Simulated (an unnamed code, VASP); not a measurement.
# Cu in VASP and in the unnamed code

```
CELL_PARAMETERS angstrom
0.00000 1.80748 1.80748
1.80748 0.00000 1.80748
1.80748 1.80748 0.00000
ATOMIC_POSITIONS crystal
Cu 0.00000 0.00000 0.00000
```

Alike in both runs: task relaxation of cell and atoms; functional LDA; k mesh 15 × 15 × 15; occupations fermi-dirac, width 0.1 eV; no spin polarisation.

|  | VASP | unnamed code |
| --- | --- | --- |
| version | VASP 6.6.1 | unnamed code |
| potentials or method | VASP PAW LDA potentials, release 64 (Cu_sv_GW), cutoff 700 eV | plane waves (420 eV) with PAW, scalar-relativistic |
| valence electrons in the cell | 19 | 19 |

|  | VASP | unnamed code | unnamed code less VASP |
| --- | --- | --- | --- |
| relaxed volume (Å³/atom) | 10.70 | 10.88 | +0.187 |
| relaxed cell length with the largest relative difference (Å) | 2.473 | 2.487 | +0.0143 |

LDA's correlation is that of Perdew and Zunger in VASP and of Perdew and Wang (1992) in the unnamed code.
